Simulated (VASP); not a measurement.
Input of a VASP 6.6.1 run:

Contents of INCAR:

```
PREC = Accurate
ENCUT = 600
EDIFF = 1E-6
ISMEAR = 0
SIGMA = 0.05
LREAL = F
LASPH = T
NELM = 200
ALGO = Normal
ISIF = 2
LWAVE = F
LCHARG = T
ISPIN = 2
MAGMOM = 0.42 -0.42 0 0
LORBIT = 11
LMAXMIX = 4
LDAU = T
LDAUTYPE = 2
LDAUL = 2 -1
LDAUU = 2 0
LDAUJ = 0 0
LDAUPRINT = 1
GGA = PS
LELF = T
LVHAR = T
NBANDS = 29
GGA_COMPAT = F
```

Contents of KPOINTS:

```
regular mesh
0
Gamma
  7 7 4
```

The input POSCAR:

```
CuO
1.0
    2.3446497600     -1.7133998200      0.0000000000
    2.3446497600      1.7133998200      0.0000000000
   -0.8605499100      0.0000000000      5.0594394800
Cu O
2 2
Direct
    0.0032000000      0.4968000000      0.0000000000
    0.4968000000      0.0032000000      0.5000000000
    0.5714000000      0.4056000000      0.2537000000
    0.4056000000      0.5714000000      0.7537000000
```

Potentials or basis: VASP PAW PBE potentials, release 64 (Cu, O).

Command:

```bash
$ cat potpaw_PBE.64/Cu/POTCAR potpaw_PBE.64/O/POTCAR > POTCAR
$ mpirun -np 1 vasp_std > vasp.out
```

(1) What does it give for the site moments?

(2) What does it give for the pressure?

(3) Estimate the net moment.

Results:

(1) Cu +0.45, -0.45; O -0.00, +0.00 μB.

(2) -3.4 GPa.

(3) 0.00 μB per cell.

Caveat: the cell stands under tension; the PAW data sets were made with another functional, which shifts forces and pressure a little.

Run time: the PBEsol+U single point behind this (4 atoms in its input) took 3.5 min (wall time) on one MPI rank of virtual AMD Turin. The host was shared with other jobs, which can slow a run.
